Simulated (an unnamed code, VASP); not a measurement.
Te in VASP and in the unnamed code

Contents of INCAR:

```
SYSTEM = Te
ALGO = Normal ; EDIFF = 1E-7
EDIFFG = -0.01 ; ENCUT = 600
GGA = PE ; IBRION = 2
ISIF = 3 ; ISMEAR = 0
LASPH = .True. ; LCHARG = .False.
LREAL = .False. ; LWAVE = .False.
NELM = 60 ; NSW = 80
PREC = Accurate ; SIGMA = 0.05
```

The input KPOINTS:

```
k-points
0
Gamma
  10 10 8
  0 0 0
```

Contents of POSCAR:

```
Te
1.0
    4.6986824466      0.0000000000      0.0000000000
   -2.3493412233      4.0691783631      0.0000000000
    0.0000000000      0.0000000000      5.3308124611
Te
3
Direct
    0.2254000000      0.0000000000      0.8333333333
    0.0000000000      0.2254000000      0.1666666667
    0.7746000000      0.7746000000      0.5000000000
```

Input for the unnamed code:

```yaml
crystal:
  lattice:
    - [4.6986824466, 0.0, 0.0]
    - [-2.3493412233, 4.0691783631, 0.0]
    - [0.0, 0.0, 5.3308124611]
  atoms:
    - { symbol: Te, position: [0.2254, 0.0, 0.8333333333] }
    - { symbol: Te, position: [0.0, 0.2254, 0.1666666667] }
    - { symbol: Te, position: [0.7746, 0.7746, 0.5] }
basis:
  ecutwfc: 420
  ecutrho_ratio: 4
kpoints:
  mp_grid: { grid: [10, 10, 8] }
hamiltonian:
  xc: pbe
scf:
  occupations: { method: gaussian, width: 0.05 }
output:
  forces: true
  stress: true
  eigenvalues: true
relax:
  f_tol: 0.01
  max_steps: 60
  cell: { stress_tol: 0.15 }
```

Alike in both runs: task relaxation of cell and atoms; functional PBE; k mesh 10 × 10 × 8; occupations gaussian, width 0.05 eV; no spin polarisation.

|  | VASP | unnamed code |
| --- | --- | --- |
| version | VASP 6.6.1 | unnamed code |
| potentials or method | VASP PAW PBE potentials, release 64 (Te) | scalar-relativistic, plane waves, PAW |
| plane-wave cutoff (eV) | 600 | 420 |
| valence electrons in the cell | 18 | 48 |

```tsv
	VASP	unnamed code	unnamed code less VASP
gap on the k mesh at the Fermi level, each at its own relaxed structure (eV)	0.51	0.53	+0.015
relaxed volume (Å³/atom)	34.99	35.14	+0.148
relaxed length of the cell vector where the two differ most in proportion (Å)	4.512	4.524	+0.0117
```

VASP's potentials hold 18 valence electrons a cell and the unnamed code's 48, so a difference there can come from the potentials and not from the codes.

Neither program's run includes spin-orbit coupling.
